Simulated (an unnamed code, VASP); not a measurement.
Au: VASP beside the unnamed code

```
Au
1.0
     0.00000    2.03912    2.03912
     2.03912    0.00000    2.03912
     2.03912    2.03912    0.00000
Au
1
Direct
  0.00000 0.00000 0.00000
```

Alike in both runs: task relaxation of cell and atoms; functional BLYP; k mesh 13 × 13 × 13; occupations fermi-dirac, width 0.1 eV; no spin polarisation.

|  | VASP | unnamed code |
| --- | --- | --- |
| version | VASP 6.6.1 | unnamed code |
| potentials or method | VASP PAW PBE potentials, release 64 (Au), cutoff 600 eV | plane waves (420 eV) with PAW, scalar-relativistic |
| valence electrons in the cell | 11 | 19 |

|  | VASP | unnamed code | unnamed code less VASP |
| --- | --- | --- | --- |
| relaxed volume (Å³/atom) | 19.53 | 19.46 | -0.072 |
| relaxed cell length with the largest relative difference (Å) | 3.023 | 3.019 | -0.0037 |

VASP's potentials were made for PBE, not for BLYP. VASP's potentials hold 11 valence electrons a cell and the unnamed code's 19, so a difference there can come from the potentials and not from the codes.

Spin-orbit coupling is off throughout. Noted on VASP's run: the volume moved by over 15 %.
